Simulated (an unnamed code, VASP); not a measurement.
Al9H: VASP beside the unnamed code

INCAR

```
SYSTEM = Al9H
PREC = Accurate ; ENCUT = 520
EDIFF = 1E-6 ; ISMEAR = 0
SIGMA = 0.1 ; LREAL = Auto
LASPH = .TRUE. ; NELM = 100
ALGO = Normal ; ISIF = 2
LWAVE = .FALSE. ; LCHARG = .FALSE.
LDIPOL = .TRUE. ; IDIPOL = 3
DIPOL = 0.5 0.5 0.296 ; GGA = PE
NBANDS = 44
```

The input KPOINTS:

```
Automatic mesh
0
G
  5 3 1
  0 0 0
```

The input POSCAR:

```
Al9H
1.0
    5.7070863109      0.0000000000      0.0000000000
   -1.4267715777      9.7014842373      0.0000000000
    0.0000000000      0.0000000000     22.7903703632
Al H
18 2
Direct
    0.2662216041      0.0648864163      0.1755127247
    0.7662216041      0.0648864163      0.1755127247
    0.3354806058      0.3419224231      0.2192029853
    0.8354806058      0.3419224231      0.2192029853
    0.1493324061      0.5973296244      0.2279410374
    0.6493324061      0.5973296244      0.2279410374
    0.4631842064      0.8527368258      0.2366790895
    0.9631842064      0.8527368258      0.2366790895
    0.0319772084      0.1277109167      0.2808262503
    0.5319772084      0.1277109167      0.2808262503
    0.0997917590      0.4042231279      0.3301071124
    0.5997917590      0.4042231279      0.3301071124
    0.4144000530      0.6596656505      0.3369822082
    0.9144000530      0.6596656505      0.3369822082
    0.2263076920      0.9110819249      0.3449259127
    0.7263076920      0.9110819249      0.3449259127
    0.2962427236      0.1814071990      0.3857054635
    0.7962427236      0.1814071990      0.3857054635
    0.3728398333      0.9110819249      0.4194916630
    0.5797755507      0.9110819249      0.4194916630
```

Input for the unnamed code:

```yaml
crystal:
  lattice:
    - [5.7070863109, 0.0, 0.0]
    - [-1.4267715777, 9.7014842373, 0.0]
    - [0.0, 0.0, 22.7903703632]
  atoms:
    - { symbol: Al, position: [0.2662216041, 0.0648864163, 0.1755127247] }
    - { symbol: Al, position: [0.7662216041, 0.0648864163, 0.1755127247] }
    - { symbol: Al, position: [0.3354806058, 0.3419224231, 0.2192029853] }
    - { symbol: Al, position: [0.8354806058, 0.3419224231, 0.2192029853] }
    - { symbol: Al, position: [0.1493324061, 0.5973296244, 0.2279410374] }
    - { symbol: Al, position: [0.6493324061, 0.5973296244, 0.2279410374] }
    - { symbol: Al, position: [0.4631842064, 0.8527368258, 0.2366790895] }
    - { symbol: Al, position: [0.9631842064, 0.8527368258, 0.2366790895] }
    - { symbol: Al, position: [0.0319772084, 0.1277109167, 0.2808262503] }
    - { symbol: Al, position: [0.5319772084, 0.1277109167, 0.2808262503] }
    - { symbol: Al, position: [0.099791759, 0.4042231279, 0.3301071124] }
    - { symbol: Al, position: [0.599791759, 0.4042231279, 0.3301071124] }
    - { symbol: Al, position: [0.414400053, 0.6596656505, 0.3369822082] }
    - { symbol: Al, position: [0.914400053, 0.6596656505, 0.3369822082] }
    - { symbol: Al, position: [0.226307692, 0.9110819249, 0.3449259127] }
    - { symbol: Al, position: [0.726307692, 0.9110819249, 0.3449259127] }
    - { symbol: Al, position: [0.2962427236, 0.181407199, 0.3857054635] }
    - { symbol: Al, position: [0.7962427236, 0.181407199, 0.3857054635] }
    - { symbol: H, position: [0.3728398333, 0.9110819249, 0.419491663] }
    - { symbol: H, position: [0.5797755507, 0.9110819249, 0.419491663] }
basis:
  ecutwfc: 420
kpoints:
  mp_grid: { grid: [5, 3, 1] }
hamiltonian:
  xc: pbe
  pseudopotentials: { kind: paw, paw: { folder: soft_1 } }
scf:
  occupations: { method: gaussian, width: 0.1 }
output:
  forces: true
  eigenvalues: true
efield:
  axis: 3
  dipole_correction: true
  ramp_width: 0.04
```

Alike in both runs: task single point; functional PBE; k mesh 5 × 3 × 1; occupations gaussian, width 0.1 eV; no spin polarisation.

|  | VASP | unnamed code |
| --- | --- | --- |
| version | VASP 6.6.1 | unnamed code |
| potentials or method | VASP PAW PBE potentials, release 64 (Al, H) | scalar-relativistic, plane waves, PAW |
| plane-wave cutoff (eV) | 520 | 420 |
| valence electrons in the cell | 56 | 56 |

```csv
,VASP,unnamed code,unnamed code less VASP
gap on the k mesh at the Fermi level (eV),none,none,-
rms of the force components (eV/Å),0.185,0.185,-0.0006
```

Atom by atom the forces differ by 0.001 eV/Å (rms over components). A gap of «none» marks a metal or a gap that the smearing closes. With one functional, cell and mesh, what is left measures potentials, basis and numerics.

Run times:

- unnamed code: 36 s of wall time on 1 thread of an Intel Xeon 6975P-C (Granite Rapids), started by `dft run input.yaml --threads 1 --pin off --max-ram 3072MiB --backend cpu --events-out ev --progress --plain --runs-dir out`.

Each run was timed once on a shared host, so it is rough. A run may also have computed things that aren't shown. The unnamed code was a development build.
